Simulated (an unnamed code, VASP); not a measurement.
SnSe2: VASP beside the unnamed code

```
CELL_PARAMETERS angstrom
3.83882 0.00000 0.00000
-1.91941 3.32451 0.00000
0.00000 0.00000 6.01099
ATOMIC_POSITIONS crystal
Sn 0.00000 0.00000 0.00000
Se 0.33333 0.66667 0.26511
Se 0.66667 0.33333 0.73489
```

Alike in both runs: task relaxation of cell and atoms; functional PBE; k mesh 12 × 12 × 6; occupations gaussian, width 0.02 eV; no spin polarisation.

|  | VASP | unnamed code |
| --- | --- | --- |
| version | VASP 6.6.1 | unnamed code |
| potentials or method | VASP PAW PBE potentials, release 64 (Sn_d, Se), cutoff 600 eV | scalar-relativistic, plane waves, PAW |
| valence electrons in the cell | 26 | 46 |

|  | VASP | unnamed code | unnamed code less VASP |
| --- | --- | --- | --- |
| gap on the k mesh at the Fermi level, each at its own relaxed structure (eV) | 0.69 | 0.69 | +0.006 |
| relaxed volume (Å³/atom) | 30.22 | 30.27 | +0.050 |
| relaxed cell length with the largest relative difference (Å) | 6.978 | 6.995 | +0.0169 |

VASP's potentials hold 26 valence electrons a cell and the unnamed code's 46, so a difference there can come from the potentials and not from the codes.

Noted on VASP's run: the volume moved by over 15 %.

Cost of the runs:

- unnamed code: 86 s of wall time on 1 thread of an Intel Xeon 6975P-C (Granite Rapids), started by `dft run input.yaml --threads 1 --pin off --max-ram 2560MiB --backend cpu --events-out ev --progress --plain --runs-dir out`.

Each time is that of a single run on a host shared with other jobs, which can slow it. The unnamed code's time covers its whole relaxation, of 13 steps. The unnamed code was a development build. These times show the scale of the cost.
